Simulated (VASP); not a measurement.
C: single point with PBE

Crystal: C.

```
C
1.0
    -3.57162    3.57162    3.57162
     3.57162   -3.57162    3.57162
     3.57162    3.57162   -3.57162
C
32
Direct
  0.00000 0.00000 0.00000
  0.00000 0.25000 0.75000
  0.00000 0.50000 0.50000
  0.00000 0.75000 0.25000
  0.25000 0.00000 0.75000
  0.25000 0.25000 0.50000
  0.25000 0.50000 0.25000
  0.25000 0.75000 0.00000
  0.50000 0.00000 0.50000
  0.50000 0.25000 0.25000
  0.50000 0.50000 0.00000
  0.50000 0.75000 0.75000
  0.75000 0.00000 0.25000
  0.75000 0.25000 0.00000
  0.75000 0.50000 0.75000
  0.75000 0.75000 0.50000
  0.00000 0.00000 0.75000
  0.00000 0.25000 0.50000
  0.00000 0.50000 0.25000
  0.00000 0.75000 0.00000
  0.25000 0.00000 0.50000
  0.25000 0.25000 0.25000
  0.25000 0.50000 0.00000
  0.25000 0.75000 0.75000
  0.50000 0.00000 0.25000
  0.50000 0.25000 0.00000
  0.50000 0.50000 0.75000
  0.50000 0.75000 0.50000
  0.75000 0.00000 0.00000
  0.75000 0.25000 0.75000
  0.75000 0.50000 0.50000
  0.75000 0.75000 0.25000
```

```json
{
 "Program": "VASP 6.6.1",
 "Task": "single point",
 "Functional": "PBE",
 "Potentials or basis": "VASP PAW PBE potentials, release 64 (C)",
 "Cutoff": "600 eV",
 "k mesh": "1 × 1 × 1, shifted",
 "Occupations": "fermi-dirac, width 0.01 eV",
 "Spin": "no spin polarisation"
}
```

```yaml
Pressure: -0.2 GPa
Band_gap_on_the_k_mesh: 7.80 eV
```

Levels at points of the mesh, in eV from the valence-band top:
| k point | band 61 | band 62 | band 63 | band 64 | band 65 | band 66 | band 67 | band 68 |
| --- | --- | --- | --- | --- | --- | --- | --- | --- |
| (0.25, 0.25, 0.25) | 0.00 | 0.00 | 0.00 | 0.00 | 7.80 | 7.80 | 7.80 | 7.80 |

Wall time 64 s on 1 thread of Intel(R) Xeon(R) Processor (Emerald Rapids), on a shared host, peak memory 0.32 GiB.

Caveat: the k points lie up to 1.24 Å⁻¹ apart; a shifted mesh leaves out Γ, where band edges can lie. A k mesh can miss the band edges.
